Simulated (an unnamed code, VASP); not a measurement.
## One calculation of Ir2Rh3, two programs

```xyz
10
Lattice="2.7305 0.0004 0.0009 -1.3649 2.3653 -0.0007 0.0050 -0.0016 22.1246" Properties=species:S:1:pos:R:3 pbc="T T T"
Ir   -0.0049    1.5758    0.0000
Ir    1.3658    0.7874    6.6296
Ir    1.3728    0.7894   11.0625
Ir    1.3731    0.7887   15.4956
Rh    0.0065    1.5769   17.6939
Rh   -0.0031    1.5746    4.4305
Rh    0.0047    1.5774    8.8472
Rh    0.0085    1.5778   13.2770
Rh    1.3677    0.7871   19.9236
Rh    1.3596    0.7862    2.2019
```

Change from the starting cell: cell x1, atoms moved at random (sigma 0.15 Å) and cell strained at random (1.5 %), then relaxed without symmetry.

Alike in both runs: functional PBE; k mesh 12 × 12 × 1; occupations gaussian, width 0.2 eV; no spin polarisation.

The unnamed code relaxed the structure, and its values are those at the end. VASP's run is a single point on that final structure, the one shown.

|  | VASP | unnamed code |
| --- | --- | --- |
| version | VASP 6.6.1 | unnamed code |
| potentials or method | VASP PAW PBE potentials, release 64 (Ir, Rh_pv) | scalar-relativistic, plane waves, PAW |
| plane-wave cutoff (eV) | 500 | 420 |
| valence electrons in the cell | 126 | 170 |

|  | VASP | unnamed code | unnamed code less VASP |
| --- | --- | --- | --- |
| gap on the k mesh at the Fermi level (eV) | none | none | - |
| pressure (GPa) | 0.3 | 0.0 | -0.25 |
| rms of the force components (eV/Å) | 0.007 | 0.002 | -0.0052 |

A gap of «none» marks a metal or a gap that the smearing closes. VASP's potentials hold 126 valence electrons a cell and the unnamed code's 170, so a difference there can come from the potentials and not from the codes.

Neither program's run includes spin-orbit coupling.

How long it took:

- unnamed code: 246 s of wall time on 4 threads of an Intel Xeon at 2.7 GHz, started by `dft run input.yaml --threads 4 --pin off --max-ram 8192MiB --backend cpu --events-out ev --progress --plain --runs-dir out`.

Each run was timed once on a host shared with other jobs, which can slow it. The unnamed code's time covers its whole relaxation, of 6 steps. The unnamed code was a development build. These times show the scale of the cost.
